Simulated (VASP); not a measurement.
# CoSi2 in VASP: single point with PBE+D3(BJ)

Aim: the single point of CoSi2 with PBE+D3(BJ).

Program: VASP 6.6.1. These are calculated values, not measurements. Logs are shortened: lines on timing, memory, paths and dates and some standing lists are left out, and cuts for length are marked.

## Step 1: The cell of the first run

The cell holds a slab with vacuum, 6 atoms: a = 3.952 Å, b = 3.952 Å, c = 28.736 Å, α = 90.00°, β = 90.00°, γ = 120.00°.

## Step 2: Single point, PBE+D3(BJ)

INCAR reads:

```
PREC = Accurate
ENCUT = 520
EDIFF = 1E-6
ISMEAR = 1
SIGMA = 0.1
LREAL = False
LASPH = True
NELM = 120
ALGO = Normal
ISIF = 2
LWAVE = False
LCHARG = True
LDIPOL = True
IDIPOL = 3
DIPOL = 0.5 0.5 0.712
GGA = PE
IVDW = 12
LELF = True
LVHAR = True
LVACPOTAV = True
NBANDS = 26
GGA_COMPAT = False
NELMDL = -8
```

KPOINTS reads:

```
regular mesh
0
Gamma
  12 12 1
```

POSCAR reads:

```
CoSi2
1.0
    3.9524619085      0.0000000000      0.0000000000
   -1.9762309542      3.4229324203      0.0000000000
    0.0000000000      0.0000000000     28.7358258907
Si Co
4 2
Direct
    0.6666666667      0.3333333333      0.6379261606
    0.0000000000      1.0000000000      0.6835020266
    0.3333333333      0.6666666667      0.7401877707
    0.6666666667      0.3333333333      0.7833854104
    0.3333333333      0.6666666667      0.6608355597
    0.0000000000      1.0000000000      0.7648708720
```

Potentials or basis: VASP PAW PBE potentials, release 64 (Si, Co).

Launch:

```console
$ cat potpaw_PBE.64/Si/POTCAR potpaw_PBE.64/Co/POTCAR > POTCAR
$ mpirun -np 1 vasp_std > vasp.out
```

OUTCAR:

```text
PREC = Accurate
   ENCUT = 520
   EDIFF = 1E-6
   ISMEAR = 1
   LREAL = False
   LASPH = True
   NELM = 120
   ISIF = 2
   GGA = PE
   IVDW = 12
   NELMDL = -8
 IVDW          = 12

 ion  position               nearest neighbor table
   1  0.667  0.333  0.638-   5 2.38   5 2.38   5 2.38   2 2.63   2 2.63   2 2.63
   2  0.000  0.000  0.684-   6 2.34   5 2.37   5 2.37   5 2.37   1 2.63   1 2.63   1 2.63   3 2.80
                             3 2.80   3 2.80
   3  0.333  0.667  0.740-   5 2.28   6 2.39   6 2.39   6 2.39   4 2.60   4 2.60   4 2.60   2 2.80
                             2 2.80   2 2.80
   4  0.667  0.333  0.783-   6 2.34   6 2.34   6 2.34   3 2.60   3 2.60   3 2.60
   5  0.333  0.667  0.661-   3 2.28   2 2.37   2 2.37   2 2.37   1 2.38   1 2.38   1 2.38
   6  0.000  0.000  0.765-   2 2.34   4 2.34   4 2.34   4 2.34   3 2.39   3 2.39   3 2.39

  LATTYP: Found a hexagonal cell.
 ALAT       =     3.9524619085
 C/A-ratio  =     7.2703612472

  Lattice vectors:

 A1 = (   3.9524619085,   0.0000000000,   0.0000000000)
 A2 = (  -1.9762309542,   3.4229324203,   0.0000000000)
 A3 = (   0.0000000000,   0.0000000000,  28.7358258907)

Analysis of symmetry for initial positions (statically):
=====================================================================
 Subroutine PRICEL returns:
 Original cell was already a primitive cell.

 Routine SETGRP: Setting up the symmetry group for a
 hexagonal supercell.

 Subroutine GETGRP returns: Found  6 space group operations
 (whereof  6 operations were pure point group operations)
 out of a pool of 24 trial point group operations.

The static configuration has the point symmetry C_3v.

Analysis of symmetry for dynamics (positions and initial velocities):
=====================================================================
 Subroutine PRICEL returns:
 Original cell was already a primitive cell.

 Routine SETGRP: Setting up the symmetry group for a
 hexagonal supercell.

 Subroutine GETGRP returns: Found  6 space group operations
 (whereof  6 operations were pure point group operations)
 out of a pool of 24 trial point group operations.

The dynamic configuration has the point symmetry C_3v.

 Subroutine INISYM returns: Found  6 space group operations
 (whereof  6 operations are pure point group operations),
 and found     1 'primitive' translations

----------------------------------------------------------------------------------------

                                     Primitive cell

  volume of cell :     388.7673
[... 100 lines left out ...]
   TEBEG  =    0.0;   TEEND  =   0.0 temperature during run
   PSTRESS=    0.0 pullay stress
   NELECT =      34.0000    total number of electrons
   NUPDOWN=      -1.0000    fix difference up-down
   EMIN   =  10.00;   EMAX   =-10.00  energy-range for DOS
   EFERMI =   0.00;   METHOD = LEGACY
   ISMEAR =     1;   SIGMA  =   0.10  broadening in eV -4-tet -1-fermi 0-gaus
   EFERMI_NEDOS =   21; number of points for ismear=-14 and -15
   IALGO  =     38    algorithm
   IMIX   =      4    mixing-type and parameters
     AMIX     =   0.40;   BMIX     =  1.00
     AMIX_MAG =   1.60;   BMIX_MAG =  1.00
  volume/ion in A,a.u.               =      64.79       437.26
  Fermi-wavevector in a.u.,A,eV,Ry     =   0.726671  1.373209  7.184569  0.528051
  Thomas-Fermi vector in A             =   1.817703
   LORBIT       =      0    0 simple, 1 ext, 2 COOP (PROOUT), +10 PAW based schemes
   GGA     = PE    functional components
   LHFCALC =     F    Hartree Fock is set to
   AEXX    =    0.0000 exact exchange contribution
   IVDW    =    12    specifies the selected vdW correction
   LEPSILON=     F    determine dielectric tensor
   LRPA    =     F    only Hartree local field effects (RPA)
 non-spin polarized calculation
 Methfessel and Paxton  Order N= 1 SIGMA  =   0.10
  energy-cutoff  :      520.00
  volume of cell :      388.77
 maximum number of plane-waves:     10541
 NGX is ok and might be reduce to    30
   NGX = 15   NGY = 15   NGZ =107

 dipolmoment           0.000000      0.000000     -0.001304 electrons x Angstroem

 number of electron      34.0000012 magnetization

 dipolmoment           0.000000      0.000000      0.002734 electrons x Angstroem

 Free energy of the ion-electron system (eV)
  ---------------------------------------------------
  ext. energy  EPLUGINS =         0.00000000
  ---------------------------------------------------
  free energy    TOTEN  =       -36.04882787 eV

  energy without entropy =      -36.05018810  energy(sigma->0) =      -36.04928128

 E-fermi :  -2.1076     XC(G=0):  -3.0373

 val. band max:       -2.1749383716   @ k =   0.4167   0.0000   0.0000
 cond. band min:      -2.0977473115   @ k =   0.1667   0.0000   0.0000
 fundamental gap:      0.0771910600
 Fermi energy:        -2.1076419215

 k-point     1 :       0.0000    0.0000    0.0000
  band No.  band energies     occupation
      1     -14.1400      2.00000
      2     -12.2654      2.00000
      3      -8.4077      2.00000
      4      -5.7812      2.00000
      5      -5.7812      2.00000
      6      -5.5673      2.00000
[... 540 lines left out ...]
     25       3.7623      0.00000
     26       4.3429      0.00000

------------------------ aborting loop because EDIFF is reached ----------------------------------------

 Edisp (eV)   -1.64088

 E8    (eV) :    -0.7278

  FORCE on cell =-STRESS in cart. coord.  units (eV):
  Direction    XX          YY          ZZ          XY          YZ          ZX
  --------------------------------------------------------------------------------------
  -------------------------------------------------------------------------------------
  Total      -8.73274    -8.73274    -1.22027    -0.00000     0.00000    -0.00000
  in kB     -35.98913   -35.98913    -5.02892    -0.00000     0.00000    -0.00000
  external pressure =      -25.67 kB  Pullay stress =        0.00 kB

 VOLUME and BASIS-vectors are now :
 -----------------------------------------------------------------------------
  energy-cutoff  :      520.00
  volume of cell :      388.77
      direct lattice vectors                 reciprocal lattice vectors
     3.952461909  0.000000000  0.000000000     0.253006866  0.146073582  0.000000000
    -1.976230954  3.422932420  0.000000000     0.000000000  0.292147164  0.000000000
     0.000000000  0.000000000 28.735825891     0.000000000  0.000000000  0.034799765

 POSITION                                       TOTAL-FORCE (eV/Angst)
 -----------------------------------------------------------------------------------
      1.97623      1.14098     18.33134        -0.000000     -0.000000      0.483593
      0.00000      0.00000     19.64100        -0.000000     -0.000000      0.188781
     -0.00000      2.28195     21.26991         0.000000      0.000000     -0.064972
      1.97623      1.14098     22.51123         0.000000     -0.000000     -0.021192
     -0.00000      2.28195     18.98966        -0.000000     -0.000000     -0.322243
      0.00000      0.00000     21.97920         0.000000      0.000000     -0.263967
 -----------------------------------------------------------------------------------
    total drift:                                0.000000     -0.000000      0.000336

  FREE ENERGIE OF THE ION-ELECTRON SYSTEM (eV)
  ---------------------------------------------------
  free  energy   TOTEN  =       -37.6897054329 eV

  energy  without entropy=      -37.6910656652  energy(sigma->0) =      -37.69015884

 vacuum level on the upper side and lower side of the slab         3.045         3.008
```

OSZICAR:

```text
N       E                     dE             d eps       ncg     rms          rms(c)
DAV:   1     0.204230530351E+03    0.20423E+03   -0.11507E+04   988   0.980E+02
DAV:   2    -0.216503747952E+02   -0.22588E+03   -0.21543E+03  1132   0.240E+02
DAV:   3    -0.388612889136E+02   -0.17211E+02   -0.16775E+02  1300   0.791E+01
[... 24 lines left out ...]
DAV:  28    -0.360488077508E+02   -0.17278E-04   -0.38588E-07   834   0.276E-03    0.170E-03
DAV:  29    -0.360488202178E+02   -0.12467E-04   -0.31286E-07   906   0.191E-03    0.935E-04
DAV:  30    -0.360488248125E+02   -0.45947E-05   -0.13328E-07   896   0.202E-03    0.543E-04
DAV:  31    -0.360488272753E+02   -0.24628E-05   -0.79769E-08   876   0.137E-03    0.415E-04
DAV:  32    -0.360488278676E+02   -0.59230E-06   -0.17150E-08   866   0.659E-04
   1 F= -.37689705E+02 E0= -.37690159E+02  d E =0.136023E-02
```

It took 7.4 min on 1 thread of Intel Xeon (Emerald Rapids), shared host; peak memory 0.53 GiB.

What came out:

```yaml
Free_energy: -37.6897 eV
Largest_force: 0.484 eV/Å
Band_gap_on_the_k_mesh: zero (bands 17 and 18 overlap by 1.89 eV)
Dispersion_energy_per_atom: -0.273 eV
```

Forces on the atoms (eV/Å):
```
Si   0.000  0.000  0.484
Si   0.000  0.000  0.189
Si   0.000  0.000 -0.065
Si   0.000  0.000 -0.021
Co   0.000  0.000 -0.322
Co   0.000  0.000 -0.264
```

Spin polarisation is off, so any magnetic state and its effect on volume and gap are missing.

The gap in the log of VASP goes by the Fermi energy; the results here count the filled bands.